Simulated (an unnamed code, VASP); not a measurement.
# InAs: VASP beside the unnamed code

```
In As
1.0
     0.00000    3.05459    3.05459
     3.05459    0.00000    3.05459
     3.05459    3.05459    0.00000
In As
1 1
Direct
  0.00000 0.00000 0.00000
  0.25000 0.25000 0.25000
```

Alike in both runs: task single point; functional HSE06; k mesh 4 × 4 × 4; occupations fermi-dirac, width 0.2 eV; no spin polarisation.

|  | VASP | unnamed code |
| --- | --- | --- |
| version | VASP 6.6.1 | unnamed code |
| potentials or method | VASP PAW PBE potentials, release 64 (In_d, As) | plane waves |
| plane-wave cutoff (eV) | 520 | 420 |
| valence electrons in the cell | 18 | 28 |

The unnamed code gave:

```
pressure (GPa) : 0.4
```

Q: Estimate VASP's values.

A: Pressure (GPa): 0.2.

With one functional, cell and mesh, what is left measures potentials, basis and numerics. VASP's potentials hold 18 valence electrons a cell and the unnamed code's 28, so a difference there can come from the potentials and not from the codes. The unnamed code's warnings: filled band counts differ across k points, stress exchange threshold loose, stress scf threshold loose.

The k mesh is coarse, so the values compare programs but aren't converged.

Cost of the runs:

- unnamed code: 18 s of wall time on 4 threads (processor not recorded), started by `dft run input.yaml --threads 4 --pin off --max-ram 3686MiB --backend cpu --events-out ev --progress --plain --runs-dir out`.

Each time is that of a single run on a shared host, so it is rough. A run may also have computed things that aren't shown. The unnamed code was a development build.
